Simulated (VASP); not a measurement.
**Hf2N: single point with PBEsol**

Crystal: Hf2N.

```
Hf N
1.0
     5.13667    0.00000    0.00000
     0.00000    5.13667    0.00000
     0.00000    0.00000    3.32427
Hf N
4 2
Direct
  0.29546 0.29546 0.00000
  0.70454 0.70454 0.00000
  0.79546 0.20454 0.50000
  0.20454 0.79546 0.50000
  0.00000 0.00000 0.00000
  0.50000 0.50000 0.50000
```

This cell differs from its parent crystal: strain -0.030 along x and y, +0.030 along z.

| Item | Value |
| --- | --- |
| Program | VASP 6.6.1 |
| Task | single point |
| Functional | PBEsol |
| Potentials or basis | VASP PAW PBE potentials, release 64 (Hf_pv, N) |
| Cutoff | 520 eV |
| k mesh | 10 × 10 × 14 |
| Occupations | gaussian, width 0.15 eV |
| Spin | no spin polarisation |
| Dipole correction | no |
| Further INCAR settings | ALGO = Normal; EDIFF = 1e-06; NBANDS = 34 |

```json
{"Pressure": "5.9 GPa", "Largest force": "0.089 eV/Å", "Band gap on the k mesh": "zero (bands 25 and 26 overlap by 2.60 eV)"}
```

Forces on the atoms (eV/Å):
```
Hf  -0.063 -0.063  0.000
Hf   0.063  0.063  0.000
Hf  -0.063  0.063  0.000
Hf   0.063 -0.063  0.000
N    0.000  0.000  0.000
N    0.000  0.000  0.000
```

Stress tensor (GPa, compression positive):
```
11.82  0.00  0.00
 0.00 11.82  0.00
 0.00  0.00 -5.84
```

Levels at points of the mesh, in eV from the Fermi level:
| k point | band 22 | band 23 | band 24 | band 25 | band 26 | band 27 | band 28 | band 29 |
| --- | --- | --- | --- | --- | --- | --- | --- | --- |
| (0.00, 0.00, 0.00) | -2.18 | 0.14 | 0.47 | 1.14 | 1.28 | 1.28 | 1.40 | 1.40 |
| (0.50, 0.00, 0.00) | -2.41 | -1.07 | -1.07 | 1.40 | 1.40 | 1.51 | 1.51 | 2.49 |
| (0.50, 0.50, 0.00) | -1.69 | -1.37 | -1.37 | 0.99 | 0.99 | 1.56 | 1.56 | 1.73 |
| (0.00, 0.00, 0.50) | -1.65 | -1.32 | -1.32 | -1.20 | -1.20 | 2.47 | 2.47 | 3.78 |
| (0.50, 0.00, 0.50) | -2.03 | -1.26 | -1.26 | -1.01 | -1.01 | 1.90 | 1.90 | 4.13 |
| (0.50, 0.50, 0.50) | -1.88 | -0.75 | -0.75 | -0.66 | -0.66 | 1.45 | 1.45 | 3.14 |

Run time: 2.9 min on 1 thread of Intel(R) Xeon(R) 6975P-C (Granite Rapids), on a shared host, peak memory 0.48 GiB.

Caveat: the cell differs from its parent crystal (strain -0.030 along x and y, +0.030 along z); the stress differs along the axes, from -6 to 12 GPa; the PAW data sets were made with another functional, which shifts forces and pressure a little; spin-orbit coupling is left out, which moves the levels of the heavy elements.
